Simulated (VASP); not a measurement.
# InGaSe (R3m) in VASP: single point with PBE

Aim: the single point of InGaSe with PBE.

Program: VASP 6.6.1. These are calculated values, not measurements. Logs are shortened: lines on timing, memory, paths and dates and some standing lists are left out, and cuts for length are marked.

## Step 1: The cell of the first run

It takes space group R3m (No. 160, trigonal). The conventional cell has a = 5.532 Å, b = 5.532 Å, c = 8.862 Å, α = 90.00°, β = 90.00°, γ = 120.00°. In (site symmetry 3m) has 4 Se at 2.96 to 3.19 Å and 4 Ga at 3.21 to 3.25 Å within 3.9 Å. Within 3.5 Å of Ga (site symmetry 3m) lie 4 Se at 2.66 to 3.21 Å and 4 In at 3.21 to 3.25 Å. Se (site symmetry 3m) has 4 Ga at 2.66 to 3.21 Å and 4 In at 2.96 to 3.19 Å within 3.5 Å.

The cell was generated, and may not be a known phase.

## Step 2: Single point, PBE

File INCAR:

```
  ALGO = Normal
  EDIFF = 1E-6
  ENCUT = 500
  GGA = PE
  GGA_COMPAT = F
  ISIF = 2
  ISMEAR = 0
  LASPH = T
  LCHARG = F
  LREAL = F
  LWAVE = F
  NBANDS = 23
  NELM = 120
  PREC = Accurate
  SIGMA = 0.15
```

File KPOINTS:

```
k-points
0
Gamma
  4 4 4
```

File POSCAR:

```
InGaSe
1.0
    2.7662159683      1.5970755339      2.9539547128
   -2.7662159683      1.5970755339      2.9539547128
    0.0000000000     -3.1941510678      2.9539547128
In Ga Se
1 1 1
Direct
    0.7272548686      0.7272548686      0.7272548686
    0.0935738222      0.0935738222      0.0935738222
    0.3934051992      0.3934051992      0.3934051992
```

Potentials or basis: VASP PAW PBE potentials, release 64 (In_d, Ga_d, Se).

Run with:

```
$ cat potpaw_PBE.64/In_d/POTCAR potpaw_PBE.64/Ga_d/POTCAR potpaw_PBE.64/Se/POTCAR > POTCAR
$ mpirun -np 1 vasp_std > vasp.out
```

OUTCAR:

```text
EDIFF = 1E-6
   ENCUT = 500
   GGA = PE
   ISIF = 2
   ISMEAR = 0
   LASPH = T
   LREAL = F
   NELM = 120
   PREC = Accurate

 ion  position               nearest neighbor table
   1  0.727  0.727  0.727-   3 2.96   3 3.19   3 3.19   3 3.19   2 3.21   2 3.21   2 3.21   2 3.25

   2  0.094  0.094  0.094-   3 2.66   1 3.21   1 3.21   1 3.21   1 3.25
   3  0.393  0.393  0.393-   2 2.66   1 2.96   1 3.19   1 3.19   1 3.19

  LATTYP: Found a trigonal (rhomboedric) cell.
 ALAT       =     4.3506837956
 COS(alpha) =     0.1914867842

  Lattice vectors:

 A1 = (   2.7662159683,   1.5970755339,   2.9539547128)
 A2 = (  -2.7662159683,   1.5970755339,   2.9539547128)
 A3 = (   0.0000000000,  -3.1941510678,   2.9539547128)

Analysis of symmetry for initial positions (statically):
=====================================================================
 Subroutine PRICEL returns:
 Original cell was already a primitive cell.

 Routine SETGRP: Setting up the symmetry group for a
 trigonal (rhombohedral) supercell.

 Subroutine GETGRP returns: Found  6 space group operations
 (whereof  6 operations were pure point group operations)
 out of a pool of 12 trial point group operations.

The static configuration has the point symmetry C_3v.

Analysis of symmetry for dynamics (positions and initial velocities):
=====================================================================
 Subroutine PRICEL returns:
 Original cell was already a primitive cell.

 Routine SETGRP: Setting up the symmetry group for a
 trigonal (rhombohedral) supercell.

 Subroutine GETGRP returns: Found  6 space group operations
 (whereof  6 operations were pure point group operations)
 out of a pool of 12 trial point group operations.

The dynamic configuration has the point symmetry C_3v.

 Subroutine INISYM returns: Found  6 space group operations
 (whereof  6 operations are pure point group operations),
 and found     1 'primitive' translations

----------------------------------------------------------------------------------------

                                     Primitive cell

  volume of cell :      78.3009

[... 70 lines left out ...]
   ISTART =      0    job   : 0-new  1-cont  2-samecut
   ICHARG =      2    charge: 1-file 2-atom 10-const
   ISPIN  =      1    spin polarized calculation?
   LNONCOLLINEAR =      F non collinear calculations
   LSORBIT =      F    spin-orbit coupling
   LASPH  =      T    aspherical Exc in radial PAW
   ENCUT  =  500.0 eV  36.75 Ry    6.06 a.u.   7.93  7.93  7.93*2*pi/ulx,y,z
   NELM   =    120;   NELMIN=  2; NELMDL= -5     # of ELM steps
   EDIFF  = 0.1E-05   stopping-criterion for ELM
   LREAL  =      F    real-space projection
   EDIFFG = 0.1E-04   stopping-criterion for IOM
   NSW    =      0    number of steps for IOM
   IBRION =     -1    ionic relax: 0-MD 1-quasi-New 2-CG
   NFREE  =      0    steps in history (QN), initial steepest desc. (CG)
   ISIF   =      2    stress and relaxation
   ISYM   =      2    0-nonsym 1-usesym 2-fastsym
   POTIM  = 0.5000    time-step for ionic-motion
   TEBEG  =    0.0;   TEEND  =   0.0 temperature during run
   PSTRESS=    0.0 pullay stress
   NELECT =      32.0000    total number of electrons
   NUPDOWN=      -1.0000    fix difference up-down
   EMIN   =  10.00;   EMAX   =-10.00  energy-range for DOS
   EFERMI =   0.00;   METHOD = LEGACY
   ISMEAR =     0;   SIGMA  =   0.15  broadening in eV -4-tet -1-fermi 0-gaus
   EFERMI_NEDOS =   21; number of points for ismear=-14 and -15
   IALGO  =     38    algorithm
   IMIX   =      4    mixing-type and parameters
     AMIX     =   0.40;   BMIX     =  1.00
     AMIX_MAG =   1.60;   BMIX_MAG =  1.00
  volume/ion in A,a.u.               =      26.10       176.13
  Fermi-wavevector in a.u.,A,eV,Ry     =   1.214887  2.295804 20.081531  1.475951
  Thomas-Fermi vector in A             =   2.350292
   LORBIT       =      0    0 simple, 1 ext, 2 COOP (PROOUT), +10 PAW based schemes
   GGA     = PE    functional components
   LHFCALC =     F    Hartree Fock is set to
   AEXX    =    0.0000 exact exchange contribution
   IVDW    =     0    specifies the selected vdW correction
   LEPSILON=     F    determine dielectric tensor
   LRPA    =     F    only Hartree local field effects (RPA)
 non-spin polarized calculation
 Gauss-broadening in eV      SIGMA  =   0.15
  energy-cutoff  :      500.00
  volume of cell :       78.30
 maximum number of plane-waves:      2008
   NGX = 15   NGY = 15   NGZ = 15

 number of electron      31.9999979 magnetization

 Free energy of the ion-electron system (eV)
  ---------------------------------------------------
  ext. energy  EPLUGINS =         0.00000000
  ---------------------------------------------------
  free energy    TOTEN  =        -9.49546260 eV

  energy without entropy =       -9.48774368  energy(sigma->0) =       -9.49160314

 E-fermi :   4.7908     XC(G=0):  -9.5984

 val. band max:        4.6790973492   @ k =   0.5000   0.5000   0.0000
 cond. band min:       4.9585023357   @ k =   0.0000   0.0000   0.0000
 fundamental gap:      0.2794049866
 Fermi energy:         4.7908430944

 k-point     1 :       0.0000    0.0000    0.0000
  band No.  band energies     occupation
      1     -10.2340      2.00000
      2     -10.2340      2.00000
      3     -10.2273      2.00000
      4     -10.1980      2.00000
      5     -10.1980      2.00000
      6      -9.8303      2.00000
[... 327 lines left out ...]
     22      11.9778      0.00000
     23      15.3620      0.00000

------------------------ aborting loop because EDIFF is reached ----------------------------------------

  FORCE on cell =-STRESS in cart. coord.  units (eV):
  Direction    XX          YY          ZZ          XY          YZ          ZX
  --------------------------------------------------------------------------------------
  -------------------------------------------------------------------------------------
  Total       -0.0289143     -0.0289143      0.0777537      0.0000000     -0.0000000      0.0000000
  in kB       -0.5916395     -0.5916395      1.5909808      0.0000000     -0.0000000      0.0000000
  external PRESSURE =       0.1359006 kB  Pullay stress =       0.0000000 kB

 VOLUME and BASIS-vectors are now :
 -----------------------------------------------------------------------------
  energy-cutoff  :      500.00
  volume of cell :       78.30
      direct lattice vectors                 reciprocal lattice vectors
     2.766215968  1.597075534  2.953954713     0.180752337  0.104357410  0.112843075
    -2.766215968  1.597075534  2.953954713    -0.180752337  0.104357410  0.112843075
     0.000000000 -3.194151068  2.953954713     0.000000000 -0.208714820  0.112843075

 POSITION                                       TOTAL-FORCE (eV/Angst)
 -----------------------------------------------------------------------------------
      0.00000      0.00000      6.44483         0.000000      0.000000      0.012507
      0.00000      0.00000      0.82924         0.000000      0.000000     -0.015952
      0.00000      0.00000      3.48630         0.000000     -0.000000      0.003445
 -----------------------------------------------------------------------------------
    total drift:                                0.000000      0.000000      0.000752

  FREE ENERGIE OF THE ION-ELECTRON SYSTEM (eV)
  ---------------------------------------------------
  free  energy   TOTEN  =        -9.4954625974 eV

  energy  without entropy=       -9.4877436775  energy(sigma->0) =       -9.49160314
```

stdout:

```text
POSCAR found type information on POSCAR InGaSe
 POSCAR found :  3 types and       3 ions
 scaLAPACK will be used
 LDA part: xc-table for (Slater+PW92), standard interpolation
 POSCAR, INCAR and KPOINTS ok, starting setup
 FFT: planning ... GRIDC
 FFT: planning ... GRID_SOFT
 FFT: planning ... GRID
 WAVECAR not read
 entering main loop
```

Run time: 14 s. Hardware: 1 thread of Intel Xeon 8481C, shared host; peak memory 0.18 GiB.

What came out:

| Item | Value |
| --- | --- |
| Free energy | -9.4955 eV |
| Pressure | 0.0 GPa |
| Largest force | 0.016 eV/Å |
| Band gap on the k mesh | zero (bands 16 and 17 overlap by 0.92 eV) |

Forces in eV/Å, atoms in the order of the input:
```
In   0.000  0.000  0.013
Ga   0.000  0.000 -0.016
Se   0.000  0.000  0.003
```

Levels at points of the mesh, in eV from the Fermi level:
| k point | band 13 | band 14 | band 15 | band 16 | band 17 | band 18 | band 19 | band 20 |
| --- | --- | --- | --- | --- | --- | --- | --- | --- |
| (0.00, 0.00, 0.00) | -3.81 | -2.46 | -2.46 | 0.17 | 0.17 | 0.61 | 2.88 | 6.56 |
| (0.50, 0.00, 0.00) | -3.72 | -2.73 | -2.59 | -0.46 | 1.80 | 2.06 | 3.58 | 3.86 |
| (0.50, 0.50, 0.00) | -4.94 | -4.48 | -2.53 | -0.11 | 0.56 | 2.64 | 2.65 | 5.03 |
| (0.50, 0.50, 0.50) | -4.79 | -3.37 | -3.37 | -2.72 | -0.75 | -0.75 | 4.18 | 6.36 |

Caveat: the k points lie up to 0.37 Å⁻¹ apart, too coarse for converged energies and pressures of a metal; spin-orbit coupling is left out, which moves the levels of the heavy elements.

The gap in the log of VASP goes by the Fermi energy; the results here count the filled bands.